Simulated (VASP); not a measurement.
Input of a VASP 6.6.1 run:

INCAR

```
SYSTEM = Cs4ErTe
PREC = Accurate
ENCUT = 500
EDIFF = 1E-7
ISMEAR = 0
SIGMA = 0.2
LREAL = .FALSE.
LASPH = .TRUE.
NELM = 200
ALGO = Normal
ISIF = 3
LWAVE = .FALSE.
LCHARG = .FALSE.
GGA = PE
IBRION = 2
NSW = 36
EDIFFG = -0.08
GGA_COMPAT = .FALSE.
NELMIN = 4
LMAXMIX = 6
```

The input KPOINTS:

```
regular mesh
0
G
  2 2 3
  0 0 0
```

POSCAR

```
Cs4ErTe
1.0
    5.6300172600     -5.6319990200      0.0000000000
    5.6300172600      5.6319990200      0.0000000000
    0.0000000000      0.0000000000      4.9932516100
Cs Er Te
4 1 1
Direct
    0.2073010100      0.2073010100      0.5000000000
    0.6922420100      0.3077579900      0.0000000000
    0.3077579900      0.6922420100      0.0000000000
    0.7926989900      0.7926989900      0.5000000000
    0.0000000000      0.0000000000      0.0000000000
    0.5000000000      0.5000000000      0.5000000000
```

Potentials or basis: VASP PAW PBE potentials, release 64 (Cs_sv, Er_3, Te), 4f in core.

The run is started by

```console
$ cat potpaw_PBE.64/Cs_sv/POTCAR potpaw_PBE.64/Er_3/POTCAR potpaw_PBE.64/Te/POTCAR > POTCAR
$ mpirun -np 1 vasp_std > vasp.out
```

Question: Predict the relaxed cell.

Answer: a = 10.163 Å, b = 10.163 Å, c = 5.088 Å, α = 90.00°, β = 90.00°, γ = 92.18°.

Question: Predict the relaxed volume.

Answer: 87.52 Å³/atom.

Final structure:
```xyz
6
Lattice="7.0482 -7.3219 0.0000 7.0482 7.3219 0.0000 0.0000 0.0000 5.0877" Properties=species:S:1:pos:R:3 pbc="T T T"
Cs    3.3634    0.0000    2.5439
Cs    7.0482   -2.6389    5.0877
Cs    7.0482    2.6389    0.0000
Cs   10.7329    0.0000    2.5439
Er    7.0482    7.3219    5.0877
Te    7.0482    0.0000    2.5439
```

Caveat: the k points lie up to 0.41 Å⁻¹ apart in the final cell, too coarse for converged energies and pressures of a metal; the volume moved by over 15 % at a fixed basis, so the end points are rough; spin-orbit coupling is left out, which moves the levels of the heavy elements; the 4f electrons are frozen in the core, so they carry no moment and show no levels. Spin polarisation is off, so any magnetic state and its effect on volume and gap are missing.

The PBE cell relaxation behind this (6 atoms in its input) took 7 min (wall time) on one MPI rank of Intel Xeon 6975P-C (Granite Rapids). The host was shared, so the time is rough.
